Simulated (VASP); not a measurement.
A run of VASP 6.6.1 is set up as follows.

INCAR

```
SYSTEM = Al5Ga3As8
PREC = Accurate ; ENCUT = 600
EDIFF = 1E-6 ; ISMEAR = -1
SIGMA = 0.05 ; LREAL = Auto
LASPH = .TRUE. ; NELM = 100
ALGO = Normal ; ISIF = 8
LWAVE = .FALSE. ; LCHARG = .FALSE.
GGA = PS ; IBRION = 2
NSW = 100 ; EDIFFG = -0.03
ISYM = 0 ; LUSENCCL = .FALSE.
```

Contents of KPOINTS:

```
Automatic mesh
0
Gamma
  1 1 1
  0.25 0.25 0.25
```

POSCAR

```
Al5Ga3As8
1.0
   11.3374820000      0.0000000000      0.0000000000
    0.0000000000     11.3374820000      0.0000000000
    0.0000000000      0.0000000000     11.3374820000
Al Ga As
20 12 32
Direct
    0.0015160000      0.9972440000      0.0009430000
    0.9990910000      0.0015540000      0.5005600000
    0.0015250000      0.5020250000      0.5000430000
    0.4978960000      0.0026130000      0.5043900000
    0.5001060000      0.4990800000      0.9964870000
    0.5002340000      0.5016030000      0.5013060000
    0.2492460000      0.2503780000      0.5002450000
    0.2505840000      0.7454970000      0.4986020000
    0.2527220000      0.0011210000      0.7520240000
    0.2492860000      0.4978240000      0.7464800000
    0.7491580000      0.0042340000      0.2489490000
    0.7510830000      0.9986510000      0.7508690000
    0.7479590000      0.4974320000      0.2489540000
    0.7499320000      0.5006980000      0.7478370000
    0.9994650000      0.2487130000      0.7487290000
    0.0026270000      0.7506970000      0.2502790000
    0.0029000000      0.7502510000      0.7528560000
    0.4993420000      0.2474280000      0.2520310000
    0.5035180000      0.2520840000      0.7500860000
    0.5006640000      0.7508140000      0.2485810000
    0.9991720000      0.4993680000      0.0022410000
    0.4994440000      0.9982330000      0.0000340000
    0.2501200000      0.2492610000      0.9991800000
    0.2501190000      0.7509280000      0.0008020000
    0.7496520000      0.2479890000      0.9978890000
    0.7533050000      0.2512940000      0.5017970000
    0.7488290000      0.7471590000      0.9992090000
    0.7518030000      0.7502980000      0.4976620000
    0.2517620000      0.0011800000      0.2503990000
    0.2503050000      0.4993050000      0.2510940000
    0.0017420000      0.2520780000      0.2525340000
    0.4974180000      0.7525750000      0.7496670000
    0.1231750000      0.1249320000      0.1242760000
    0.1244790000      0.1261560000      0.6231520000
    0.1236430000      0.6238350000      0.1266800000
    0.1233720000      0.6239860000      0.6262050000
    0.6237160000      0.1237330000      0.1246070000
    0.6274590000      0.1254200000      0.6270150000
    0.6266530000      0.6222570000      0.1260690000
    0.6264580000      0.6249450000      0.6262290000
    0.3736200000      0.3749410000      0.1249250000
    0.3732060000      0.3735230000      0.6209760000
    0.3742650000      0.8753880000      0.1225780000
    0.3742890000      0.8761520000      0.6247580000
    0.8751370000      0.3786180000      0.1256600000
    0.8736500000      0.3753200000      0.6263770000
    0.8761430000      0.8750020000      0.1244600000
    0.8760940000      0.8722370000      0.6275950000
    0.3743100000      0.1287850000      0.3727640000
    0.3758440000      0.1230460000      0.8748380000
    0.3740750000      0.6218540000      0.3773160000
    0.3746910000      0.6246360000      0.8729740000
    0.8732330000      0.1248690000      0.3755900000
    0.8754230000      0.1237750000      0.8759350000
    0.8707900000      0.6211140000      0.3756100000
    0.8778280000      0.6242350000      0.8746050000
    0.1234550000      0.3773000000      0.3771210000
    0.1259040000      0.3739390000      0.8729750000
    0.1255480000      0.8748470000      0.3755170000
    0.1232630000      0.8734230000      0.8730630000
    0.6273950000      0.3753060000      0.3772420000
    0.6268090000      0.3769490000      0.8756620000
    0.6230240000      0.8757220000      0.3750250000
    0.6228850000      0.8752480000      0.8742500000
```

Potentials or basis: VASP PAW PBE potentials, release 64 (Al, Ga_d, As).

Command:

```console
$ cat potpaw_PBE.64/Al/POTCAR potpaw_PBE.64/Ga_d/POTCAR potpaw_PBE.64/As/POTCAR > POTCAR
$ mpirun -np 1 vasp_std > vasp.out
```

What does it give for the space group after relaxing (to 0.1 Å)?

P1 (No. 1).

Predict the relaxed volume.

22.85 Å³/atom.

Predict the relaxed cell.

a = 11.351 Å, b = 11.351 Å, c = 11.351 Å, α = 90.00°, β = 90.00°, γ = 90.00°.

What does it give for the band gap on the k mesh?

1.80 eV.

The path:
```tsv
step	energy change (eV)	largest force (eV/Å)	pressure (GPa)	volume (Å³)
1	0.0000	0.7236	0.33	1457.30
2	-0.2882	0.2436	-0.22	1467.35
3	-0.2972	0.1615	-0.32	1469.48
4	-0.3229	0.1026	0.12	1460.32
5	-0.3233	0.0986	0.19	1458.95
6	-0.3348	0.0617	0.05	1461.71
7	-0.3367	0.0816	-0.03	1463.44
8	-0.3410	0.0427	-0.02	1463.16
9	-0.3423	0.0478	-0.01	1462.93
10	-0.3423	0.0544	-0.01	1462.89
11	-0.3444	0.0293	0.01	1462.46
```

Caveat: the PAW data sets were made with another functional, which shifts forces and pressure a little; a shifted mesh leaves out Γ, where band edges can lie. A k mesh can miss the band edges.

The PBEsol cell relaxation behind this (64 atoms in its input) took 26 min (wall time) on one NVIDIA H100 GPU, with one MPI rank of AMD EPYC 7R13 (Zen 3). The host and GPU were shared with other jobs, which can slow a run.
